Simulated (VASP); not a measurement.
Write the native input for VASP 6.6.1 that does the following.

| Quantity | Value |
| --- | --- |
| Task | single point |
| Functional | PBEsol |
| Potentials or basis | VASP PAW PBE potentials, release 64 (Ca_sv, Si, H) |
| Cutoff | 520 eV |
| k mesh | 4 × 4 × 4 |
| Occupations | fermi-dirac, width 0.05 eV |
| Spin | no spin polarisation |
| Dipole correction | no |
| Further INCAR settings | ALGO = Normal; EDIFF = 1e-06; NBANDS = 20 |

The structure of CaSiH6 lies in POSCAR:

```
CaSiH6
1.0
   -0.3150345148      3.2497287080      2.3072248711
    3.1202115474     -0.8133987790      2.8211428946
    2.9304051518      3.5727696462     -0.6366844155
Ca Si H
1 1 6
Direct
    0.4997306456      0.5021994283      0.4970976143
   -0.0002659897      0.0021977597     -0.0029011866
    0.5506625076      0.0682340165      0.2436590042
    0.4488042122      0.9361594051      0.7505407210
    0.0486464103      0.7589183673      0.2989300376
    0.9508224977      0.2454755979      0.6952663409
    0.1086136298      0.2930331214      1.0893184702
    0.8908545142      0.7113615923     -0.0951199587
```

These files were run (other wordings do the same):

INCAR

```
SYSTEM = CaSiH6
PREC = Accurate ; ENCUT = 520
EDIFF = 1E-6 ; ISMEAR = -1
SIGMA = 0.05 ; LREAL = .False.
LASPH = .True. ; NELM = 100
ALGO = Normal ; ISIF = 2
LWAVE = .False. ; LCHARG = .False.
GGA = PS ; NBANDS = 20
```

KPOINTS

```
regular mesh
0
Gamma
  4 4 4
  0 0 0
```

Potentials or basis: VASP PAW PBE potentials, release 64 (Ca_sv, Si, H).

Run with:

```console
$ cat potpaw_PBE.64/Ca_sv/POTCAR potpaw_PBE.64/Si/POTCAR potpaw_PBE.64/H/POTCAR > POTCAR
$ mpirun -np 1 vasp_std > vasp.out
```

Results of the run:

```yaml
Pressure: 0.0 GPa
Largest_force: 0.007 eV/Å
Band_gap_on_the_k_mesh: 1.31 eV (least direct gap 2.66 eV)
```

Caveat: the k points lie up to 0.44 Å⁻¹ apart; the PAW data sets were made with another functional, which shifts forces and pressure a little.

Wall time 24 s on 1 thread of Intel(R) Xeon(R) 6975P-C (Granite Rapids), with other jobs on the host, peak memory 0.2 GiB.
